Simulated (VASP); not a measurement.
# CoSn (P6/mmm) in VASP: notebook, part 3 of 3

VASP 6.6.1. The steps go on from the part before.

## (6) Single point, PBE (biaxial strain in the a-b plane: +2.0 %)

Contents of INCAR:

```
SYSTEM = CoSn
  PREC = Accurate
  ENCUT = 520
  EDIFF = 1E-7
  ISMEAR = 0
  SIGMA = 0.1
  LREAL = .False.
  LASPH = .True.
  NELM = 80
  ALGO = Fast
  ISIF = 2
  LWAVE = .False.
  LCHARG = .False.
  GGA = PE
  NBANDS = 44
```

Contents of KPOINTS:

```
regular mesh
0
Gamma
  12 12 8
  0 0 0
```

Contents of POSCAR:

```
CoSn
1.0
    5.4025167012      0.0000000000      0.0000000000
   -2.7012583506      4.6787167077      0.0000000000
    0.0000000000      0.0000000000      4.1795242244
Co Sn
3 3
Direct
    0.0000000000      0.5000000000      0.0000000000
    0.5000000000      0.5000000000      0.0000000000
    0.5000000000      0.0000000000      0.0000000000
    0.6666666667      0.3333333333      0.5000000000
    0.3333333333      0.6666666667      0.5000000000
    0.0000000000      0.0000000000      0.0000000000
```

Potentials or basis: VASP PAW PBE potentials, release 64 (Co, Sn_d).

Command:

```
$ cat potpaw_PBE.64/Co/POTCAR potpaw_PBE.64/Sn_d/POTCAR > POTCAR
$ mpirun -np 1 vasp_std > vasp.out
```

OUTCAR:

```text
SYSTEM = CoSn
   PREC = Accurate
   ENCUT = 520
   EDIFF = 1E-7
   ISMEAR = 0
   LREAL = .False.
   LASPH = .True.
   NELM = 80
   ISIF = 2
   GGA = PE

 ion  position               nearest neighbor table
   1  0.000  0.500  0.000-   4 2.61   5 2.61   4 2.61   5 2.61   2 2.70   2 2.70   6 2.70   6 2.70
                             3 2.70   3 2.70
   2  0.500  0.500  0.000-   4 2.61   5 2.61   4 2.61   5 2.61   1 2.70   1 2.70   6 2.70   3 2.70
                             3 2.70   6 2.70
   3  0.500  0.000  0.000-   4 2.61   5 2.61   4 2.61   5 2.61   6 2.70   6 2.70   1 2.70   2 2.70
                             2 2.70   1 2.70
   4  0.667  0.333  0.500-   1 2.61   1 2.61   3 2.61   3 2.61   2 2.61   2 2.61   5 3.12   5 3.12
                             5 3.12   6 3.75   6 3.75   6 3.75   6 3.75   6 3.75   6 3.75
   5  0.333  0.667  0.500-   1 2.61   1 2.61   3 2.61   3 2.61   2 2.61   2 2.61   4 3.12   4 3.12
                             4 3.12   6 3.75   6 3.75   6 3.75   6 3.75   6 3.75   6 3.75
   6  0.000  0.000  0.000-   3 2.70   3 2.70   1 2.70   1 2.70   2 2.70   2 2.70   5 3.75   4 3.75
                             5 3.75   4 3.75   4 3.75   5 3.75   5 3.75   4 3.75   5 3.75   5 3.75

  LATTYP: Found a hexagonal cell.
 ALAT       =     5.4025167012
 C/A-ratio  =     0.7736254149

  Lattice vectors:
[... 195 lines left out ...]
 k-point     1 :       0.0000    0.0000    0.0000
  band No.  band energies     occupation
      1     -12.1684      2.00000
      2     -12.0600      2.00000
      3     -12.0600      2.00000
      4     -11.9308      2.00000
      5     -11.9308      2.00000
      6     -11.8846      2.00000
[... 1117 lines left out ...]
     43      14.2395      0.00000
     44      15.7883      0.00000

 [... further k-points ...]

------------------------ aborting loop because EDIFF is reached ----------------------------------------

  FORCE on cell =-STRESS in cart. coord.  units (eV):
  Direction    XX          YY          ZZ          XY          YZ          ZX
  --------------------------------------------------------------------------------------
  -------------------------------------------------------------------------------------
  Total       -3.3615270     -3.3615270      0.2938114      0.0000000      0.0000000      0.0000000
  in kB      -50.9797237    -50.9797237      4.4558393      0.0000000      0.0000000      0.0000000
  external PRESSURE =     -32.5012027 kB  Pullay stress =       0.0000000 kB

 VOLUME and BASIS-vectors are now :
 -----------------------------------------------------------------------------
  energy-cutoff  :      520.00
  volume of cell :      105.65
      direct lattice vectors                 reciprocal lattice vectors
     5.402516701  0.000000000  0.000000000     0.185098919  0.106866911  0.000000000
    -2.701258351  4.678716708  0.000000000     0.000000000  0.213733821  0.000000000
     0.000000000  0.000000000  4.179524224     0.000000000  0.000000000  0.239261683

 POSITION                                       TOTAL-FORCE (eV/Angst)
 -----------------------------------------------------------------------------------
     -1.35063      2.33936      0.00000         0.000000      0.000000      0.000000
      1.35063      2.33936      0.00000         0.000000      0.000000      0.000000
      2.70126      0.00000      0.00000         0.000000      0.000000      0.000000
      2.70126      1.55957      2.08976         0.000000     -0.000000      0.000000
     -0.00000      3.11914      2.08976        -0.000000      0.000000      0.000000
      0.00000      0.00000      0.00000         0.000000      0.000000      0.000000
 -----------------------------------------------------------------------------------
    total drift:                               -0.000000      0.000000     -0.000000

  FREE ENERGIE OF THE ION-ELECTRON SYSTEM (eV)
  ---------------------------------------------------
  free  energy   TOTEN  =       -33.1904767760 eV

  energy  without entropy=      -33.1800470043  energy(sigma->0) =      -33.18526189
```

stdout:

```text
POSCAR found type information on POSCAR CoSn
 POSCAR found :  2 types and       6 ions
 scaLAPACK will be used
 LDA part: xc-table for (Slater+PW92), standard interpolation
 POSCAR, INCAR and KPOINTS ok, starting setup
 FFT: planning ... GRIDC
 FFT: planning ... GRID_SOFT
 FFT: planning ... GRID
 WAVECAR not read
 entering main loop
 num prob RMM:  16    -0.331904767804E+02   -0.41364E-06   -0.31940E-06 12633   0.786E-03    0.228E-03
```

Run time: 3.8 min. Hardware: 1 thread of Intel Xeon 6975P-C (Granite Rapids), shared host; peak memory 0.46 GiB.

What came out:

```yaml
Free_energy: -33.1905 eV
Pressure: -3.3 GPa
Band_gap_on_the_k_mesh: zero (an odd number of electrons rules out a gap without spin polarisation)
```

Levels at points of the mesh, in eV from the Fermi level:
| k point | band 32 | band 33 | band 34 | band 35 | band 36 | band 37 |
| --- | --- | --- | --- | --- | --- | --- |
| (0.00, 0.00, 0.00) | -0.46 | -0.46 | -0.46 | 0.38 | 0.44 | 1.26 |
| (0.50, 0.00, 0.00) | -0.46 | -0.46 | 0.60 | 1.11 | 1.53 | 1.86 |
| (0.00, 0.00, 0.50) | -0.55 | -0.55 | -0.52 | -0.43 | -0.43 | -0.23 |
| (0.50, 0.00, 0.50) | -0.66 | -0.54 | -0.44 | -0.40 | -0.20 | 0.38 |

Caveat: the cell differs from its parent crystal (biaxial strain in the a-b plane: +2.0 %); the stress differs along the axes, from -5 to 0 GPa; spin-orbit coupling is left out, which moves the levels of the heavy elements; the run has no spin polarisation.

## (7) Single point, PBE (biaxial strain in the a-b plane: +2.0 %, then relaxed in part)

Contents of INCAR:

```
SYSTEM = CoSn
ALGO = Fast
EDIFF = 1E-7
ENCUT = 520
GGA = PE
ISIF = 2
ISMEAR = 0
LASPH = .True.
LCHARG = .False.
LREAL = .False.
LWAVE = .False.
NBANDS = 44
NELM = 100
PREC = Accurate
SIGMA = 0.1
```

Contents of KPOINTS:

```
k-points
0
Gamma
  12 12 8
  0 0 0
```

POSCAR, as its differences from that of step 6:

```diff
@@ -2,5 +2,5 @@
 1.0
-    5.4025167012      0.0000000000      0.0000000000
+    5.4025167013      0.0000000000      0.0000000000
    -2.7012583506      4.6787167077      0.0000000000
-    0.0000000000      0.0000000000      4.1795242244
+    0.0000000000      0.0000000000      4.1898176733
 Co Sn
```

Potentials or basis: VASP PAW PBE potentials, release 64 (Co, Sn_d).

Command:

```
$ cat potpaw_PBE.64/Co/POTCAR potpaw_PBE.64/Sn_d/POTCAR > POTCAR
$ mpirun -np 1 vasp_std > vasp.out
```

OUTCAR:

```text
SYSTEM = CoSn
   EDIFF = 1E-7
   ENCUT = 520
   GGA = PE
   ISIF = 2
   ISMEAR = 0
   LASPH = .True.
   LREAL = .False.
   NELM = 100
   PREC = Accurate

 ion  position               nearest neighbor table
   1  0.000  0.500  0.000-   4 2.61   5 2.61   4 2.61   5 2.61   6 2.70   6 2.70   2 2.70   2 2.70
                             3 2.70   3 2.70
   2  0.500  0.500  0.000-   4 2.61   5 2.61   4 2.61   5 2.61   3 2.70   3 2.70   1 2.70   1 2.70
                             6 2.70   6 2.70
   3  0.500  0.000  0.000-   4 2.61   5 2.61   4 2.61   5 2.61   2 2.70   2 2.70   6 2.70   6 2.70
                             1 2.70   1 2.70
   4  0.667  0.333  0.500-   3 2.61   3 2.61   1 2.61   1 2.61   2 2.61   2 2.61   5 3.12   5 3.12
                             5 3.12   6 3.76   6 3.76   6 3.76   6 3.76   6 3.76   6 3.76
   5  0.333  0.667  0.500-   3 2.61   3 2.61   1 2.61   1 2.61   2 2.61   2 2.61   4 3.12   4 3.12
                             4 3.12   6 3.76   6 3.76   6 3.76   6 3.76   6 3.76   6 3.76
   6  0.000  0.000  0.000-   1 2.70   1 2.70   3 2.70   3 2.70   2 2.70   2 2.70   5 3.76   4 3.76
                             5 3.76   4 3.76   4 3.76   4 3.76   5 3.76   5 3.76   4 3.76   5 3.76

  LATTYP: Found a hexagonal cell.
 ALAT       =     5.4025167013
 C/A-ratio  =     0.7755307211

  Lattice vectors:

 A1 = (   5.4025167013,   0.0000000000,   0.0000000000)
 A2 = (  -2.7012583506,   4.6787167077,   0.0000000000)
 A3 = (   0.0000000000,   0.0000000000,   4.1898176733)

Analysis of symmetry for initial positions (statically):
=====================================================================
 Subroutine PRICEL returns:
 Original cell was already a primitive cell.

 Routine SETGRP: Setting up the symmetry group for a
 hexagonal supercell.

 Subroutine GETGRP returns: Found 24 space group operations
 (whereof 24 operations were pure point group operations)
 out of a pool of 24 trial point group operations.

The static configuration has the point symmetry D_6h.

Analysis of symmetry for dynamics (positions and initial velocities):
=====================================================================
 Subroutine PRICEL returns:
 Original cell was already a primitive cell.

 Routine SETGRP: Setting up the symmetry group for a
 hexagonal supercell.

 Subroutine GETGRP returns: Found 24 space group operations
 (whereof 24 operations were pure point group operations)
 out of a pool of 24 trial point group operations.

The dynamic configuration has the point symmetry D_6h.

 Subroutine INISYM returns: Found 24 space group operations
 (whereof 24 operations are pure point group operations),
 and found     1 'primitive' translations

----------------------------------------------------------------------------------------

                                     Primitive cell

  volume of cell :     105.9054

  direct lattice vectors                    reciprocal lattice vectors
     5.402516701  0.000000000  0.000000000     0.185098919  0.106866911  0.000000000
    -2.701258351  4.678716708  0.000000000     0.000000000  0.213733821  0.000000000
     0.000000000  0.000000000  4.189817673     0.000000000  0.000000000  0.238673870

  length of vectors
[... 49 lines left out ...]
  0.166667  0.000000  0.000000      6.000000
  0.250000 -0.000000  0.000000      6.000000
  0.333333  0.000000  0.000000      6.000000
  0.416667  0.000000  0.000000      6.000000
[... 16 lines left out ...]
  0.250000 -0.000000  0.125000     12.000000
  0.333333  0.000000  0.125000     12.000000
 [... further k-points ...]
   k-points           NKPTS =     95   k-points in BZ     NKDIM =     95   number of bands    NBANDS=     44
   number of dos      NEDOS =    301   number of ions     NIONS =      6
   total plane-waves  NPLWV =  51200
   dimension x,y,z NGX =    40 NGY =   40 NGZ =   32
   dimension x,y,z NGXF=    80 NGYF=   80 NGZF=   64
   ions per type =               3   3
   NGX,Y,Z   is equivalent  to a cutoff of  12.31, 12.31, 12.70 a.u.
   NGXF,Y,Z  is equivalent  to a cutoff of  24.62, 24.62, 25.39 a.u.
 SYSTEM =  CoSn
   PREC   = accura    normal or accurate (medium, high low for compatibility)
   ISTART =      0    job   : 0-new  1-cont  2-samecut
   ICHARG =      2    charge: 1-file 2-atom 10-const
   ISPIN  =      1    spin polarized calculation?
   LNONCOLLINEAR =      F non collinear calculations
   LSORBIT =      F    spin-orbit coupling
   LASPH  =      T    aspherical Exc in radial PAW
   ENCUT  =  520.0 eV  38.22 Ry    6.18 a.u.  10.05 10.05  7.79*2*pi/ulx,y,z
   NELM   =    100;   NELMIN=  2; NELMDL= -5     # of ELM steps
   EDIFF  = 0.1E-06   stopping-criterion for ELM
   LREAL  =      F    real-space projection
   EDIFFG = 0.1E-05   stopping-criterion for IOM
   NSW    =      0    number of steps for IOM
   IBRION =     -1    ionic relax: 0-MD 1-quasi-New 2-CG
   NFREE  =      0    steps in history (QN), initial steepest desc. (CG)
   ISIF   =      2    stress and relaxation
   ISYM   =      2    0-nonsym 1-usesym 2-fastsym
   POTIM  = 0.5000    time-step for ionic-motion
   TEBEG  =    0.0;   TEEND  =   0.0 temperature during run
   PSTRESS=    0.0 pullay stress
   NELECT =      69.0000    total number of electrons
   NUPDOWN=      -1.0000    fix difference up-down
   EMIN   =  10.00;   EMAX   =-10.00  energy-range for DOS
   EFERMI =   0.00;   METHOD = LEGACY
   ISMEAR =     0;   SIGMA  =   0.10  broadening in eV -4-tet -1-fermi 0-gaus
   EFERMI_NEDOS =   21; number of points for ismear=-14 and -15
   IALGO  =     68    algorithm
   IMIX   =      4    mixing-type and parameters
     AMIX     =   0.40;   BMIX     =  1.00
     AMIX_MAG =   1.60;   BMIX_MAG =  1.00
  volume/ion in A,a.u.               =      17.65       119.11
  Fermi-wavevector in a.u.,A,eV,Ry     =   1.419227  2.681950 27.404926  2.014205
  Thomas-Fermi vector in A             =   2.540270
   LORBIT       =      0    0 simple, 1 ext, 2 COOP (PROOUT), +10 PAW based schemes
   GGA     = PE    functional components
   LHFCALC =     F    Hartree Fock is set to
   AEXX    =    0.0000 exact exchange contribution
   IVDW    =     0    specifies the selected vdW correction
   LEPSILON=     F    determine dielectric tensor
   LRPA    =     F    only Hartree local field effects (RPA)
 non-spin polarized calculation
 RMM-DIIS sequential band-by-band and
 Gauss-broadening in eV      SIGMA  =   0.10
  energy-cutoff  :      520.00
  volume of cell :      105.91
 maximum number of plane-waves:      2898
   NGX = 21   NGY = 21   NGZ = 15

 number of electron      68.9999975 magnetization

 Free energy of the ion-electron system (eV)
  ---------------------------------------------------
  ext. energy  EPLUGINS =         0.00000000
  ---------------------------------------------------
  free energy    TOTEN  =       -33.19081803 eV

  energy without entropy =      -33.18029632  energy(sigma->0) =      -33.18555718

 E-fermi :   9.3483     XC(G=0): -11.5501

 val. band max:        9.3457123753   @ k =   0.3333   0.0000   0.1250
 cond. band min:       9.3552058711   @ k =   0.1667   0.0000   0.5000
 fundamental gap:      0.0094934958
 Fermi energy:         9.3483269965

 k-point     1 :       0.0000    0.0000    0.0000
  band No.  band energies     occupation
      1     -12.1979      2.00000
      2     -12.0896      2.00000
      3     -12.0896      2.00000
      4     -11.9651      2.00000
      5     -11.9651      2.00000
      6     -11.9136      2.00000
[... 1117 lines left out ...]
     43      14.1849      0.00000
     44      15.7467      0.00000

 [... further k-points ...]

------------------------ aborting loop because EDIFF is reached ----------------------------------------

  FORCE on cell =-STRESS in cart. coord.  units (eV):
  Direction    XX          YY          ZZ          XY          YZ          ZX
  --------------------------------------------------------------------------------------
  -------------------------------------------------------------------------------------
  Total       -3.4575583     -3.4575583     -0.1044596     -0.0000000     -0.0000000     -0.0000000
  in kB      -52.3072753    -52.3072753     -1.5803044     -0.0000000     -0.0000000     -0.0000000
  external PRESSURE =     -35.3982850 kB  Pullay stress =       0.0000000 kB

 VOLUME and BASIS-vectors are now :
 -----------------------------------------------------------------------------
  energy-cutoff  :      520.00
  volume of cell :      105.91
      direct lattice vectors                 reciprocal lattice vectors
     5.402516701  0.000000000  0.000000000     0.185098919  0.106866911  0.000000000
    -2.701258351  4.678716708  0.000000000     0.000000000  0.213733821  0.000000000
     0.000000000  0.000000000  4.189817673     0.000000000  0.000000000  0.238673870

 POSITION                                       TOTAL-FORCE (eV/Angst)
 -----------------------------------------------------------------------------------
     -1.35063      2.33936      0.00000         0.000000      0.000000      0.000000
      1.35063      2.33936      0.00000        -0.000000      0.000000      0.000000
      2.70126      0.00000      0.00000         0.000000      0.000000      0.000000
      2.70126      1.55957      2.09491        -0.000000      0.000000      0.000000
     -0.00000      3.11914      2.09491         0.000000     -0.000000      0.000000
      0.00000      0.00000      0.00000         0.000000      0.000000      0.000000
 -----------------------------------------------------------------------------------
    total drift:                               -0.000000      0.000000     -0.000000

  FREE ENERGIE OF THE ION-ELECTRON SYSTEM (eV)
  ---------------------------------------------------
  free  energy   TOTEN  =       -33.1908180328 eV

  energy  without entropy=      -33.1802963175  energy(sigma->0) =      -33.18555718
```

stdout:

```text
POSCAR found type information on POSCAR CoSn
 POSCAR found :  2 types and       6 ions
 scaLAPACK will be used
 LDA part: xc-table for (Slater+PW92), standard interpolation
 POSCAR, INCAR and KPOINTS ok, starting setup
 FFT: planning ... GRIDC
 FFT: planning ... GRID_SOFT
 FFT: planning ... GRID
 WAVECAR not read
 entering main loop
WARNING in EDDRMM: call to ZHEGV failed, returncode =   8  4     40
WARNING in EDDRMM: call to ZHEGV failed, returncode =   8  4     41
```

It took 3.9 min on 1 thread of Intel Xeon 6975P-C (Granite Rapids), shared host; peak memory 0.46 GiB.

Results:

```
Free energy            : -33.1908 eV
Pressure               : -3.5 GPa
Band gap on the k mesh : zero (an odd number of electrons rules out a gap without spin polarisation)
```

Stress tensor (GPa, compression positive):
```
-5.23  0.00  0.00
 0.00 -5.23  0.00
 0.00  0.00 -0.16
```

Levels at points of the mesh, in eV from the Fermi level:
| k point | band 31 | band 32 | band 33 | band 34 | band 35 | band 36 | band 37 | band 38 |
| --- | --- | --- | --- | --- | --- | --- | --- | --- |
| (0.00, 0.00, 0.00) | -0.46 | -0.45 | -0.45 | -0.45 | 0.39 | 0.45 | 1.26 | 1.26 |
| (0.50, 0.00, 0.00) | -0.65 | -0.45 | -0.45 | 0.61 | 1.10 | 1.52 | 1.85 | 2.43 |
| (0.00, 0.00, 0.50) | -0.88 | -0.54 | -0.54 | -0.51 | -0.43 | -0.43 | -0.22 | 0.39 |
| (0.50, 0.00, 0.50) | -0.89 | -0.66 | -0.53 | -0.43 | -0.40 | -0.20 | 0.38 | 1.09 |

Caveat: the cell differs from its parent crystal (biaxial strain in the a-b plane: +2.0 %, then relaxed in part); the stress differs along the axes, from -5 to -0 GPa; spin-orbit coupling is left out, which moves the levels of the heavy elements; the run has no spin polarisation.

## (8) The runs side by side

| task | cell | cutoff (eV) | gap on the mesh (eV) | pressure (GPa) |
| --- | --- | --- | --- | --- |
| single point | a = 5.085, b = 5.085, c = 4.061 Å, angles 90.0, 90.0, 120.0°, 6 atoms | 520 | none | 20.9 |
| single point | a = 5.191, b = 5.191, c = 4.146 Å, angles 90.0, 90.0, 120.0°, 6 atoms | 520 | none | 8.8 |
| relaxation of cell and atoms | relaxed to -2 GPa from a = 5.330, b = 5.330, c = 4.257 Å, angles 90.0, 90.0, 120.0°, 6 atoms | 600 | none | -2.0 |
| single point | a = 5.297, b = 5.297, c = 4.230 Å, angles 90.0, 90.0, 120.0°, 6 atoms | 520 | none | -0.1 |
| single point | a = 5.403, b = 5.403, c = 4.180 Å, angles 90.0, 90.0, 120.0°, 6 atoms | 520 | none | -3.3 |
| single point | a = 5.403, b = 5.403, c = 4.190 Å, angles 90.0, 90.0, 120.0°, 6 atoms | 520 | none | -3.5 |

Alike in all rows: level PBE; potentials or basis VASP PAW PBE potentials, release 64 (Co, Sn_d); no spin polarisation; k mesh 12 × 12 × 8; smearing gaussian 0.1 eV.

Caveats: spin-orbit coupling is left out, which moves the levels of the heavy elements; the run has no spin polarisation; the cell stands under pressure (at least some runs); the cell is relaxed towards a set pressure, so the run minimises the enthalpy, not the energy (at least some runs); the stress differs along the axes, from -5 to 0 GPa (at least some runs); the stress differs along the axes, from -5 to -0 GPa (at least some runs).

Total energies depend on the potentials used, so only differences within one code and one set of settings carry meaning.

The gap in the log of VASP goes by the Fermi energy; the results here count the filled bands.